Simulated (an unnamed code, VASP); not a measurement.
One calculation of Ti, two programs

The input INCAR:

```
PREC     = Accurate       # precision mode
ENCUT    = 520            # plane-wave cutoff, eV
EDIFF    = 1E-6           # SCF threshold, eV
ISMEAR   = -1             # smearing method
SIGMA    = 0.05           # smearing width, eV
LREAL    = F              # projectors in reciprocal space
LASPH    = T              # aspherical terms in the spheres
NELM     = 150            # most SCF steps
ALGO     = Normal         # electronic algorithm
ISIF     = 2              # what is computed and relaxed
LWAVE    = F              # write WAVECAR
LCHARG   = F              # write CHGCAR
ISPIN    = 2              # spin polarisation
MAGMOM   = 1 1            # initial moments
LORBIT   = 11             # projections on sites
LMAXMIX  = 4              # l up to which the mixer works
GGA      = PS             # functional
NBANDS   = 23             # bands
```

KPOINTS

```
Automatic mesh
0
Gamma
  20 20 11
```

POSCAR

```
Ti
1.0
    2.9388453053      0.0000000000      0.0000000000
   -1.4694226527      2.5451146922      0.0000000000
    0.0000000000      0.0000000000      4.6531640415
Ti
2
Direct
    0.3333333333      0.6666666667      0.2500000000
    0.6666666667      0.3333333333      0.7500000000
```

Input for the unnamed code:

```yaml
crystal:
  lattice:
    - [2.9388453053, 0.0, 0.0]
    - [-1.4694226527, 2.5451146922, 0.0]
    - [0.0, 0.0, 4.6531640415]
  atoms:
    - { symbol: Ti, position: [0.3333333333, 0.6666666667, 0.25], spin: 1.0 }
    - { symbol: Ti, position: [0.6666666667, 0.3333333333, 0.75], spin: 1.0 }
hamiltonian:
  xc: pbesol
  pseudopotentials:
    kind: paw
    paw:
      Ti: "pseudopotentials/Ti.paw"
basis:
  ecutwfc: 420
  fft_grid_basis: typed
kpoints:
  mp_grid: { grid: [20, 20, 11], shift: [0, 0, 0] }
magnetization:
  spin_polarized: true
scf:
  occupations: { method: fermi_dirac, width: 0.05 }
output:
  stress: true
```

Alike in both runs: task single point; functional PBEsol; k mesh 20 × 20 × 11; occupations fermi-dirac, width 0.05 eV; collinear spin.

|  | VASP | unnamed code |
| --- | --- | --- |
| version | VASP 6.6.1 | unnamed code |
| potentials or method | VASP PAW PBE potentials, release 64 (Ti_sv) | plane waves (420 eV) with PAW, scalar-relativistic |
| plane-wave cutoff (eV) | 520 | 420 |
| valence electrons in the cell | 24 | 24 |

```csv
,VASP,unnamed code,unnamed code less VASP
pressure (GPa),-4.6,-4.4,+0.18
"traceless stress, the component that is largest in VASP (GPa)",-0.09,-0.09,-0.003
net moment per atom (μB),0.00,0.00,0.000
```

VASP's potentials were made for PBE, not for PBEsol, and the unnamed code warns of the same on its side. The unnamed code's warnings: seeded moment not kept.
